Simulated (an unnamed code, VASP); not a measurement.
One calculation of VN2, two programs

```
V N
1.0
    -2.15335    2.15335    2.60845
     2.15335   -2.15335    2.60845
     2.15335    2.15335   -2.60845
V N
2 4
Direct
  0.25000 0.25000 0.00000
  0.75000 0.75000 0.00000
  0.11357 0.61357 0.72715
  0.61357 0.88643 0.50000
  0.88643 0.38643 0.27285
  0.38643 0.11357 0.50000
```

Change from the starting cell: strain +0.000 along x and y, +0.050 along z, atoms carried along.

Alike in both runs: task single point; functional PBE; k mesh 16 × 16 × 16; occupations gaussian, width 0.15 eV; no spin polarisation.

```csv
,VASP,unnamed code
version,VASP 6.6.1,unnamed code
potentials or method,"VASP PAW PBE potentials, release 64 (V_sv, N)","scalar-relativistic, plane waves, PAW"
plane-wave cutoff (eV),520,420
valence electrons in the cell,46,46
```

The unnamed code gave:

| Item | Value |
| --- | --- |
| gap on the k mesh at the Fermi level (eV) | none |
| pressure (GPa) | -12.5 |
| traceless stress, the component that is largest in VASP (GPa) | -11.03 |
| rms of the force components (eV/Å) | 0.115 |

Question: Estimate VASP's values.

Answer: gap on the k mesh at the Fermi level (eV): none; pressure (GPa): -11.9; traceless stress, the component that is largest in VASP (GPa): -11.17; rms of the force components (eV/Å): 0.089.

Atom by atom the forces differ by 0.026 eV/Å (rms over components). A gap of «none» marks a metal or a gap that the smearing closes.

Time and hardware:

- unnamed code: 7.3 s of wall time on 2 threads of an Intel Xeon 6975P-C (Granite Rapids), started by `dft run input.yaml --threads 2 --pin off --max-ram 5120MiB --backend cpu --events-out ev --progress --plain --runs-dir out`.

Each time is that of a single run on a host shared with other jobs, which can slow it. A time includes anything else that the run computed. The unnamed code was a development build. These times show the scale of the cost.
